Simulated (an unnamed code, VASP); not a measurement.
## CdH4C4N2Cl2: VASP beside the unnamed code

Contents of INCAR:

```
PREC     = Accurate       # precision mode
ENCUT    = 600            # plane-wave cutoff, eV
EDIFF    = 1E-6           # SCF threshold, eV
ISMEAR   = 0              # smearing method
SIGMA    = 0.02           # smearing width, eV
LREAL    = F              # projectors in reciprocal space
LASPH    = T              # aspherical terms in the spheres
NELM     = 100            # most SCF steps
ALGO     = Normal         # electronic algorithm
ISIF     = 3              # what is computed and relaxed
LWAVE    = F              # write WAVECAR
LCHARG   = F              # write CHGCAR
GGA      = PE             # functional
IVDW     = 12             # dispersion correction
IBRION   = 2              # ionic algorithm
NSW      = 90             # ionic steps
EDIFFG   = -0.02          # ionic threshold
```

KPOINTS

```
Automatic mesh
0
Gamma
  4 4 6
```

POSCAR

```
CdH4C4N2Cl2
1.0
    5.9126787608     -3.7969980640     -0.0511371365
    5.9126787608      3.7969980640     -0.0511371365
   -0.2628885997      0.0000000000      3.7489565450
Cd H C N Cl
1 4 4 2 2
Direct
    0.0000000000      0.0000000000      0.0000000000
    0.1717417437      0.5033077186      0.1770012946
    0.4966922814      0.8282582563      0.8229987054
    0.8282582563      0.4966922814      0.8229987054
    0.5033077186      0.1717417437      0.1770012946
    0.3184359003      0.5019326907      0.0960784091
    0.4980673093      0.6815640997      0.9039215909
    0.6815640997      0.4980673093      0.9039215909
    0.5019326907      0.3184359003      0.0960784091
    0.3172029847      0.6827970153      0.0000000000
    0.6827970153      0.3172029847      0.0000000000
    0.8430180580      0.8430180580      0.4609041320
    0.1569819420      0.1569819420      0.5390958680
```

Input for the unnamed code:

```yaml
crystal:
  lattice:
    - [5.9126787608, -3.796998064, -0.0511371365]
    - [5.9126787608, 3.796998064, -0.0511371365]
    - [-0.2628885997, 0.0, 3.748956545]
  atoms:
    - { symbol: Cd, position: [0.0, 0.0, 0.0] }
    - { symbol: H, position: [0.1717417437, 0.5033077186, 0.1770012946] }
    - { symbol: H, position: [0.4966922814, 0.8282582563, 0.8229987054] }
    - { symbol: H, position: [0.8282582563, 0.4966922814, 0.8229987054] }
    - { symbol: H, position: [0.5033077186, 0.1717417437, 0.1770012946] }
    - { symbol: C, position: [0.3184359003, 0.5019326907, 0.0960784091] }
    - { symbol: C, position: [0.4980673093, 0.6815640997, 0.9039215909] }
    - { symbol: C, position: [0.6815640997, 0.4980673093, 0.9039215909] }
    - { symbol: C, position: [0.5019326907, 0.3184359003, 0.0960784091] }
    - { symbol: "N", position: [0.3172029847, 0.6827970153, 0.0] }
    - { symbol: "N", position: [0.6827970153, 0.3172029847, 0.0] }
    - { symbol: Cl, position: [0.843018058, 0.843018058, 0.460904132] }
    - { symbol: Cl, position: [0.156981942, 0.156981942, 0.539095868] }
basis:
  ecutwfc: 420
kpoints:
  mp_grid: { grid: [4, 4, 6] }
hamiltonian:
  xc: pbe
  dispersion: d3bj
scf:
  occupations: { method: gaussian, width: 0.02 }
output:
  forces: true
  stress: true
  eigenvalues: true
  write_density: true
  write_potential: true
  elf: true
  volumetric_format: npy
relax:
  adjacent_minimum: "off"
  f_tol: 0.02
  max_steps: 70
  cell: { stress_tol: 0.1 }
```

Alike in both runs: task relaxation of cell and atoms; functional PBE; dispersion D3(BJ); k mesh 4 × 4 × 6; occupations gaussian, width 0.02 eV; no spin polarisation.

|  | VASP | unnamed code |
| --- | --- | --- |
| version | VASP 6.6.1 | unnamed code |
| potentials or method | VASP PAW PBE potentials, release 64 (Cd, H, C, N, Cl) | scalar-relativistic, plane waves, PAW |
| plane-wave cutoff (eV) | 600 | 420 |
| valence electrons in the cell | 56 | 64 |

The unnamed code gave:

- gap on the k mesh at the Fermi level, each at its own relaxed structure (eV): 2.55
- relaxed volume (Å³/atom): 12.92
- relaxed length of the cell vector where the two differ most in proportion (Å): 7.000

Question: What did VASP give for the same quantities?

Answer: gap on the k mesh at the Fermi level, each at its own relaxed structure (eV): 2.52; relaxed volume (Å³/atom): 12.83; relaxed length of the cell vector where the two differ most in proportion (Å): 6.975.

VASP's potentials hold 56 valence electrons a cell and the unnamed code's 64, so a difference there can come from the potentials and not from the codes.

Time and hardware:

|  | VASP | unnamed code |
| --- | --- | --- |
| wall time | not given | 45 s |
| run on | 1 core | 2 threads |
| processor | Intel Xeon 8259CL | Arm Neoverse V1 |
| launch command | `mpirun -np 1 vasp_std > vasp.out` | `dft run input.yaml --threads 2 --pin off --max-ram 5120MiB --backend cpu --events-out ev --progress --plain --runs-dir out` |

Each time is that of a single run on a shared host, so it is rough. The unnamed code's time covers its whole relaxation, of 4 steps. The unnamed code was a development build.
